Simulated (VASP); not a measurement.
# BeSe2 (P3m1) in VASP: relaxation of cell and atoms with PBE

Aim: the relaxation of cell and atoms of BeSe2 with PBE.

Program: VASP 6.6.1. These are calculated values, not measurements. Logs are shortened: lines on timing, memory, paths and dates and some standing lists are left out, and cuts for length are marked.

### Step 1. The cell of the first run

The structure is trigonal, space group P3m1 (No. 156). The conventional cell has a = 3.761 Å, b = 3.761 Å, c = 5.061 Å, α = 90.00°, β = 90.00°, γ = 120.00°. Be (site symmetry 3m) has 6 Se at 2.37 to 2.75 Å within 3.1 Å. Within 3.1 Å of Se (site symmetry 3m) lie 3 Be at 2.37 Å and 2 Se at 2.44 to 2.62 Å. Within 3.2 Å of Se (site symmetry 3m) lie 2 Se at 2.44 to 2.62 Å and 3 Be at 2.75 Å.

The cell was generated, and may not be a known phase.

### Step 2. Relaxation of cell and atoms, PBE

File INCAR:

```
SYSTEM = BeSe2
PREC     = Accurate       ! precision mode
ENCUT    = 600            ! plane-wave cutoff, eV
EDIFF    = 1E-7           ! SCF threshold, eV
ISMEAR   = 0              ! smearing method
SIGMA    = 0.2            ! smearing width, eV
LREAL    = .False.        ! projectors in reciprocal space
LASPH    = .True.         ! aspherical terms in the spheres
NELM     = 120            ! most SCF steps
ALGO     = Normal         ! electronic algorithm
ISIF     = 3              ! what is computed and relaxed
LWAVE    = .False.        ! write WAVECAR
LCHARG   = .False.        ! write CHGCAR
GGA      = PE             ! functional
IBRION   = 2              ! ionic algorithm
NSW      = 36             ! ionic steps
EDIFFG   = -0.08          ! ionic threshold
GGA_COMPAT= .False.      
NELMIN   = 4
```

File KPOINTS:

```
Automatic mesh
0
Gamma
  6 6 4
  0 0 0
```

File POSCAR:

```
BeSe2
1.0
    3.7605028600      0.0000000000      0.0000000000
   -1.8802514300      3.2566910100      0.0000000000
    0.0000000000      0.0000000000      5.0614042400
Be Se
1 2
Direct
    0.3333333300      0.6666666700      0.2264188900
    0.6666666700      0.3333333300      0.4121547700
    0.6666666700      0.3333333300      0.8936616700
```

Potentials or basis: VASP PAW PBE potentials, release 64 (Be, Se).

The run is started by

```
$ cat potpaw_PBE.64/Be/POTCAR potpaw_PBE.64/Se/POTCAR > POTCAR
$ mpirun -np 1 vasp_std > vasp.out
```

OUTCAR:

```text
SYSTEM = BeSe2
   PREC = Accurate
   ENCUT = 600
   EDIFF = 1E-7
   ISMEAR = 0
   LREAL = .False.
   LASPH = .True.
   NELM = 120
   ISIF = 3
   GGA = PE
   IBRION = 2
   NSW = 36
   EDIFFG = -0.08
   NELMIN = 4

 ion  position               nearest neighbor table
   1  0.333  0.667  0.226-   2 2.37   2 2.37   2 2.37
   2  0.667  0.333  0.412-   1 2.37   1 2.37   1 2.37   3 2.44   3 2.62
   3  0.667  0.333  0.894-   2 2.44   2 2.62

  LATTYP: Found a hexagonal cell.
 ALAT       =     3.7605028600
 C/A-ratio  =     1.3459381440

  Lattice vectors:

 A1 = (   3.7605028600,   0.0000000000,   0.0000000000)
 A2 = (  -1.8802514300,   3.2566910100,   0.0000000000)
 A3 = (   0.0000000000,   0.0000000000,   5.0614042400)

Analysis of symmetry for initial positions (statically):
=====================================================================
 Subroutine PRICEL returns:
 Original cell was already a primitive cell.

 Routine SETGRP: Setting up the symmetry group for a
 hexagonal supercell.

 Subroutine GETGRP returns: Found  6 space group operations
 (whereof  6 operations were pure point group operations)
 out of a pool of 24 trial point group operations.

The static configuration has the point symmetry C_3v.

Analysis of symmetry for dynamics (positions and initial velocities):
=====================================================================
 Subroutine PRICEL returns:
 Original cell was already a primitive cell.

 Routine SETGRP: Setting up the symmetry group for a
 hexagonal supercell.

 Subroutine GETGRP returns: Found  6 space group operations
 (whereof  6 operations were pure point group operations)
 out of a pool of 24 trial point group operations.

The dynamic configuration has the point symmetry C_3v.

 Subroutine INISYM returns: Found  6 space group operations
 (whereof  6 operations are pure point group operations),
 and found     1 'primitive' translations

----------------------------------------------------------------------------------------

                                     Primitive cell

  volume of cell :      61.9860

  direct lattice vectors                    reciprocal lattice vectors
     3.760502860  0.000000000  0.000000000     0.265921883  0.153530070  0.000000000
    -1.880251430  3.256691010  0.000000000     0.000000000  0.307060141  0.000000000
     0.000000000  0.000000000  5.061404240     0.000000000  0.000000000  0.197573628

  length of vectors
     3.760502860  3.760502862  5.061404240     0.307060141  0.307060141  0.197573628

  position of ions in fractional coordinates (direct lattice)
     0.333333330  0.666666670  0.226418890
     0.666666670  0.333333330  0.412154770
     0.666666670  0.333333330  0.893661670

  ion indices of the primitive-cell ions
   primitive index   ion index
                 1           1
                 2           2
                 3           3

----------------------------------------------------------------------------------------

 KPOINTS: Automatic mesh

Automatic generation of k-mesh.
 Grid dimensions read from file:
 generate k-points for:    6    6    4

 Generating k-lattice:

  Cartesian coordinates                     Fractional coordinates (reciprocal lattice)
     0.044320314  0.025588345  0.000000000     0.166666667  0.000000000  0.000000000
     0.000000000  0.051176690  0.000000000     0.000000000  0.166666667  0.000000000
     0.000000000  0.000000000  0.049393407     0.000000000  0.000000000  0.250000000

  Length of vectors
     0.051176690  0.051176690  0.049393407

  Shift w.r.t. Gamma in fractional coordinates (k-lattice)
     0.000000000  0.000000000  0.000000000

 Subroutine IBZKPT returns following result:
 ===========================================

 Found     24 irreducible k-points:

 Following reciprocal coordinates:
            Coordinates               Weight
  0.000000  0.000000  0.000000      1.000000
  0.166667  0.000000  0.000000      6.000000
  0.333333 -0.000000  0.000000      6.000000
  0.500000 -0.000000  0.000000      3.000000
  0.166667  0.166667  0.000000      6.000000
  0.333333  0.166667  0.000000     12.000000
[... 16 lines left out ...]
  0.333333  0.166667  0.500000     12.000000
  0.333333  0.333333  0.500000      2.000000
   k-points           NKPTS =     24   k-points in BZ     NKDIM =     24   number of bands    NBANDS=     11
   number of dos      NEDOS =    301   number of ions     NIONS =      3
   total plane-waves  NPLWV =  36000
   dimension x,y,z NGX =    30 NGY =   30 NGZ =   40
   dimension x,y,z NGXF=    60 NGYF=   60 NGZF=   80
   ions per type =               1   2
   NGX,Y,Z   is equivalent  to a cutoff of  13.26, 13.26, 13.14 a.u.
   NGXF,Y,Z  is equivalent  to a cutoff of  26.53, 26.53, 26.28 a.u.
 SYSTEM =  BeSe2
   PREC   = accura    normal or accurate (medium, high low for compatibility)
   ISTART =      0    job   : 0-new  1-cont  2-samecut
   ICHARG =      2    charge: 1-file 2-atom 10-const
   ISPIN  =      1    spin polarized calculation?
   LNONCOLLINEAR =      F non collinear calculations
   LSORBIT =      F    spin-orbit coupling
   LASPH  =      T    aspherical Exc in radial PAW
   ENCUT  =  600.0 eV  44.10 Ry    6.64 a.u.   7.51  7.51 10.11*2*pi/ulx,y,z
   NELM   =    120;   NELMIN=  4; NELMDL= -5     # of ELM steps
   EDIFF  = 0.1E-06   stopping-criterion for ELM
   LREAL  =      F    real-space projection
   EDIFFG = -.8E-01   stopping-criterion for IOM
   NSW    =     36    number of steps for IOM
   IBRION =      2    ionic relax: 0-MD 1-quasi-New 2-CG
   NFREE  =      1    steps in history (QN), initial steepest desc. (CG)
   ISIF   =      3    stress and relaxation
   ISYM   =      2    0-nonsym 1-usesym 2-fastsym
   POTIM  = 0.5000    time-step for ionic-motion
   TEBEG  =    0.0;   TEEND  =   0.0 temperature during run
   PSTRESS=    0.0 pullay stress
   NELECT =      14.0000    total number of electrons
   NUPDOWN=      -1.0000    fix difference up-down
   EMIN   =  10.00;   EMAX   =-10.00  energy-range for DOS
   EFERMI =   0.00;   METHOD = LEGACY
   ISMEAR =     0;   SIGMA  =   0.20  broadening in eV -4-tet -1-fermi 0-gaus
   EFERMI_NEDOS =   21; number of points for ismear=-14 and -15
   IALGO  =     38    algorithm
   IMIX   =      4    mixing-type and parameters
     AMIX     =   0.40;   BMIX     =  1.00
     AMIX_MAG =   1.60;   BMIX_MAG =  1.00
  volume/ion in A,a.u.               =      20.66       139.43
  Fermi-wavevector in a.u.,A,eV,Ry     =   0.996980  1.884019 13.523764  0.993969
  Thomas-Fermi vector in A             =   2.129105
   LORBIT       =      0    0 simple, 1 ext, 2 COOP (PROOUT), +10 PAW based schemes
   GGA     = PE    functional components
   LHFCALC =     F    Hartree Fock is set to
   AEXX    =    0.0000 exact exchange contribution
   IVDW    =     0    specifies the selected vdW correction
   LEPSILON=     F    determine dielectric tensor
   LRPA    =     F    only Hartree local field effects (RPA)
 conjugate gradient relaxation of ions
 non-spin polarized calculation
 Gauss-broadening in eV      SIGMA  =   0.20
  energy-cutoff  :      600.00
  volume of cell :       61.99
 maximum number of plane-waves:      2089
   NGX = 15   NGY = 15   NGZ = 21

--------------------------------------- Ionic step        1  -------------------------------------------

 number of electron      14.0000001 magnetization

 Free energy of the ion-electron system (eV)
  ---------------------------------------------------
  ext. energy  EPLUGINS =         0.00000000
  ---------------------------------------------------
  free energy    TOTEN  =       -10.88604001 eV

  energy without entropy =      -10.87298970  energy(sigma->0) =      -10.87951485

------------------------ aborting loop because EDIFF is reached ----------------------------------------

  FORCE on cell =-STRESS in cart. coord.  units (eV):
  Direction    XX          YY          ZZ          XY          YZ          ZX
  --------------------------------------------------------------------------------------
  -------------------------------------------------------------------------------------
  Total       -2.6346168     -2.6346168      6.5185785     -0.0000000     -0.0000000      0.0000000
  in kB      -68.0980277    -68.0980277    168.4883904     -0.0000000     -0.0000000      0.0000000
  external PRESSURE =      10.7641117 kB  Pullay stress =       0.0000000 kB
[... 92 lines left out ...]
  FREE ENERGIE OF THE ION-ELECTRON SYSTEM (eV)
  ---------------------------------------------------
  free  energy   TOTEN  =       -11.1762583367 eV

  energy  without entropy=      -11.1597068470  energy(sigma->0) =      -11.16798259

[... ionic steps 4 to 9 ...]

--------------------------------------- Ionic step       10  -------------------------------------------

 number of electron      14.0000000 magnetization

------------------------ aborting loop because EDIFF is reached ----------------------------------------

  FORCE on cell =-STRESS in cart. coord.  units (eV):
  Direction    XX          YY          ZZ          XY          YZ          ZX
  --------------------------------------------------------------------------------------
  -------------------------------------------------------------------------------------
  Total       -0.2346990     -0.2346990     -2.1642549     -0.0000000      0.0000000      0.0000000
  in kB       -6.2775650     -6.2775650    -57.8879803     -0.0000000      0.0000000      0.0000000
  external PRESSURE =     -23.4810367 kB  Pullay stress =       0.0000000 kB
[... 59 lines left out ...]
  energy  without entropy=      -11.2983528543  energy(sigma->0) =      -11.30502815

--------------------------------------- Ionic step       12  -------------------------------------------

 number of electron      13.9999999 magnetization

 Free energy of the ion-electron system (eV)
  ---------------------------------------------------
  ext. energy  EPLUGINS =         0.00000000
  ---------------------------------------------------
  free energy    TOTEN  =       -11.31266689 eV

  energy without entropy =      -11.29980680  energy(sigma->0) =      -11.30623685

 E-fermi :   4.0283     XC(G=0):  -9.4742

 val. band max:        4.0246507188   @ k =   0.1667   0.1667   0.0000
 cond. band min:       4.1102435575   @ k =   0.5000  -0.0000   0.0000
 fundamental gap:      0.0855928386
 Fermi energy:         4.0283259383

 k-point     1 :       0.0000    0.0000    0.0000
  band No.  band energies     occupation
      1     -11.2573      2.00000
      2      -8.0849      2.00000
      3      -2.9834      2.00000
      4       2.3810      2.00000
      5       2.3810      2.00000
      6       5.0804      0.00000
      7       5.0804      0.00000
      8       6.7654      0.00000
      9       7.0591      0.00000
     10       8.4870      0.00000
     11       8.4870      0.00000
[... 350 lines left out ...]
  FREE ENERGIE OF THE ION-ELECTRON SYSTEM (eV)
  ---------------------------------------------------
  free  energy   TOTEN  =       -11.3126668941 eV

  energy  without entropy=      -11.2998068029  energy(sigma->0) =      -11.30623685

 reached required accuracy - stopping structural energy minimisation
```

Wall time 6.5 min (1 thread of Intel Xeon 8481C, shared host); peak memory 0.2 GiB.

Results:

- Free energy: -11.3127 eV
- Relaxed volume: 19.55 Å³/atom
- Relaxed cell: a = 3.566 Å, b = 3.566 Å, c = 5.327 Å, α = 90.00°, β = 90.00°, γ = 120.00°
- Space group after relaxing (to 0.1 Å): P-6m2 (No. 187)
- Energy gained by relaxing: 142.2 meV/atom
- Ionic steps: 12
- Pressure after relaxing: -0.2 GPa
- Largest force after relaxing: 0.025 eV/Å
- Band gap on the k mesh: zero (bands 7 and 8 overlap by 2.36 eV)

Forces in eV/Å, atoms in the order of the input:
```
Be   0.000  0.000 -0.023
Se   0.000  0.000 -0.002
Se   0.000  0.000  0.025
```

The path:
```tsv
step	energy change (eV)	largest force (eV/Å)	pressure (GPa)	volume (Å³)
1	0.0000	0.9605	1.08	61.99
2	-0.2386	0.6983	-4.09	62.80
3	-0.2902	0.6169	-3.27	62.62
4	-0.3460	0.4786	0.12	59.22
5	-0.3465	0.4924	0.48	58.92
6	-0.3638	0.4363	0.44	58.78
7	-0.4024	0.2725	0.48	58.37
8	-0.4149	0.4418	1.55	57.55
9	-0.4213	0.2953	0.95	57.88
10	-0.4017	0.4339	-2.35	59.90
11	-0.4257	0.0512	-0.10	58.46
12	-0.4266	0.0254	-0.22	58.66
```

Final structure:
```cif
data_structure
_symmetry_space_group_name_H-M 'P 1'
_symmetry_Int_Tables_number 1
_cell_length_a 3.5658
_cell_length_b 3.5658
_cell_length_c 5.3271
_cell_angle_alpha 90.000
_cell_angle_beta 90.000
_cell_angle_gamma 120.000
_cell_volume 58.66
loop_
_atom_site_label
_atom_site_type_symbol
_atom_site_fract_x
_atom_site_fract_y
_atom_site_fract_z
_atom_site_occupancy
Be1 Be 0.33333 0.66667 0.17959 1
Se1 Se 0.66667 0.33333 0.42490 1
Se2 Se 0.66667 0.33333 0.92775 1
```

The gap in the log of VASP goes by the Fermi energy; the results here count the filled bands.